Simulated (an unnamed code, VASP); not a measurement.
**One calculation of Be4Te, two programs**

File INCAR:

```
  PREC = Accurate
  ENCUT = 600
  EDIFF = 1E-7
  ISMEAR = 0
  SIGMA = 0.1
  LREAL = F
  LASPH = T
  NELM = 80
  ALGO = Normal
  ISIF = 3
  LWAVE = F
  LCHARG = F
  GGA = PE
  IBRION = 2
  NSW = 90
  EDIFFG = -0.04
```

The input KPOINTS:

```
Automatic mesh
0
Gamma
  6 6 4
```

Contents of POSCAR:

```
Be4Te
1.0
    4.1531261400      0.0000000000      0.0000000000
   -2.0765630700      3.5967127400      0.0000000000
    0.0000000000      0.0000000000      4.4550638200
Be Te
4 1
Direct
    0.1350542700      0.8649457300      0.0000000000
    0.1350542700      0.2701085500      0.0000000000
    0.7298914500      0.8649457300      0.0000000000
    0.6666666700      0.3333333300      0.0000000000
    0.6666666700      0.3333333300      0.5000000000
```

Input for the unnamed code:

```yaml
crystal:
  lattice:
    - [4.15312614, 0.0, 0.0]
    - [-2.07656307, 3.59671274, 0.0]
    - [0.0, 0.0, 4.45506382]
  atoms:
    - { symbol: Be, position: [0.13505427, 0.86494573, 0.0] }
    - { symbol: Be, position: [0.13505427, 0.27010855, 0.0] }
    - { symbol: Be, position: [0.72989145, 0.86494573, 0.0] }
    - { symbol: Be, position: [0.66666667, 0.33333333, 0.0] }
    - { symbol: Te, position: [0.66666667, 0.33333333, 0.5] }
basis:
  ecutwfc: 420
kpoints:
  mp_grid: { grid: [6, 6, 4] }
hamiltonian:
  xc: pbe
scf:
  occupations: { method: gaussian, width: 0.1 }
  lower_state_search: "off"
output:
  forces: true
  stress: true
  eigenvalues: true
relax:
  adjacent_minimum: "off"
  f_tol: 0.04
  max_steps: 70
  cell: { stress_tol: 0.4 }
```

Alike in both runs: task relaxation of cell and atoms; functional PBE; k mesh 6 × 6 × 4; occupations gaussian, width 0.1 eV; no spin polarisation.

|  | VASP | unnamed code |
| --- | --- | --- |
| version | VASP 6.6.1 | unnamed code |
| potentials or method | VASP PAW PBE potentials, release 64 (Be, Te), cutoff 600 eV | scalar-relativistic, plane waves, PAW |
| valence electrons in the cell | 14 | 24 |

```tsv
	VASP	unnamed code	unnamed code less VASP
gap on the k mesh at the Fermi level, each at its own relaxed structure (eV)	none	none	-
relaxed volume (Å³/atom)	16.00	15.92	-0.078
relaxed length of the cell vector where the two differ most in proportion (Å)	4.295	4.287	-0.0081
```

A gap of «none» marks a metal or a gap that the smearing closes. VASP's potentials hold 14 valence electrons a cell and the unnamed code's 24, so a difference there can come from the potentials and not from the codes.

Spin-orbit coupling is off throughout. Noted on VASP's run: the volume moved by over 15 %.

Run times:

- unnamed code: 14 s of wall time on 1 thread of an Intel Xeon at 2.8 GHz (Skylake/Cascade Lake), started by `dft run input.yaml --threads 1 --pin off --max-ram 2560MiB --backend cpu --events-out ev --progress --plain --runs-dir out`.

Each run was timed once on a shared host, so it is rough. The unnamed code's time covers its whole relaxation, of 6 steps. The unnamed code was a development build. These times show the scale of the cost.
